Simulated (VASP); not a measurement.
**AlN: vibrations by perturbation theory with PBE**

Crystal: AlN.

```
Al N
1.0
     3.11200    0.00000    0.00000
    -1.55600    2.69507    0.00000
     0.00000    0.00000    4.98200
Al N
2 2
Direct
  0.33333 0.66667 0.00000
  0.66667 0.33333 0.50000
  0.33333 0.66667 0.38200
  0.66667 0.33333 0.88200
```

* Program: VASP 6.6.1
* Task: vibrations by perturbation theory
* Functional: PBE
* Potentials or basis: VASP PAW PBE potentials, release 64 (Al, N)
* Cutoff: 600 eV
* k mesh: 8 × 8 × 5
* Occupations: gaussian, width 0.01 eV
* Spin: no spin polarisation
* Dipole correction: no
* Further INCAR settings: ALGO = Normal; EDIFF = 1e-08; IBRION = 8; NSW = 1

```
Electronic dielectric tensor (diagonal)                 : 4.44, 4.44, 4.66
Born charges (mean of the diagonal)                     : Al +2.57; N -2.57 e
Highest phonon frequency at Γ, LO-TO splitting left out : 721 cm⁻¹
```

Phonon frequencies in cm⁻¹ (negative: imaginary):
```tsv
q point	frequencies
(0.000, 0.000, 0.000)	0 0 0 237 237 545 610 657 657 668 668 721
```

Electronic dielectric tensor:
```
4.44 0.00 0.00
0.00 4.44 0.00
0.00 0.00 4.66
```

Born effective charge tensors (e):
atom 1, Al
```
2.51 0.00 0.00
0.00 2.51 0.00
0.00 0.00 2.68
```
atom 2, Al
```
2.51 0.00 0.00
0.00 2.51 0.00
0.00 0.00 2.68
```
atom 3, N
```
-2.51  0.00  0.00
 0.00 -2.51  0.00
 0.00  0.00 -2.68
```
atom 4, N
```
-2.51  0.00  0.00
 0.00 -2.51  0.00
 0.00  0.00 -2.68
```

Run time: 11 min on 1 thread of Intel Xeon 8481C, on a shared host, peak memory 0.4 GiB.

Caveat: the cell stands under pressure or tension, which shifts response properties.
